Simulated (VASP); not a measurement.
In3Se: single point with PBEsol+D3(BJ)

The system is In3Se.

```
In Se
1.0
     4.77241    0.00000    0.00000
     0.00000    4.77241    0.00000
     0.00000    0.00000    4.49370
In Se
3 1
Direct
  0.00000 0.50000 0.50000
  0.50000 0.00000 0.50000
  0.50000 0.50000 0.00000
  0.00000 0.00000 0.00000
```

```
Program             : VASP 6.6.1
Task                : single point
Functional          : PBEsol
Dispersion          : D3(BJ)
Potentials or basis : VASP PAW PBE potentials, release 64 (In_d, Se)
Cutoff              : 520 eV
k mesh              : 10 × 10 × 10
Occupations         : gaussian, width 0.15 eV
Spin                : no spin polarisation
```

The pressure is -2.6 GPa. The band gap on the k mesh is zero (an odd number of electrons rules out a gap without spin polarisation) and the dispersion energy per atom is -0.348 eV.

Stress tensor (GPa, compression positive):
```
-2.65  0.00  0.00
 0.00 -2.65  0.00
 0.00  0.00 -2.40
```

Levels at points of the mesh, in eV from the Fermi level:
```
           k point  band 19  band 20  band 21  band 22  band 23  band 24  band 25  band 26
(0.00, 0.00, 0.00)    -3.69    -3.26    -2.41    -1.69     1.12     1.12     1.37     4.43
(0.50, 0.00, 0.00)    -2.81    -2.45    -1.60    -0.68    -0.48     0.19     1.46     3.96
(0.50, 0.50, 0.00)    -6.10    -1.95    -0.62    -0.24    -0.24     2.09     2.09     2.21
(0.00, 0.00, 0.50)    -2.62    -2.62    -1.60    -1.16    -0.20    -0.20     1.07     3.73
(0.50, 0.00, 0.50)    -5.86    -2.12    -1.10    -0.79    -0.64     1.33     1.64     1.67
(0.50, 0.50, 0.50)    -4.51    -4.36    -4.35    -4.35    -3.46     3.03     3.03     3.78
```

Run time: 3.6 min on 1 thread of Intel(R) Xeon(R) Platinum 8488C (Sapphire Rapids) (shared host), peak memory 0.44 GiB.

Caveat: the PAW data sets were made with another functional, which shifts forces and pressure a little; spin-orbit coupling is left out, which moves the levels of the heavy elements.
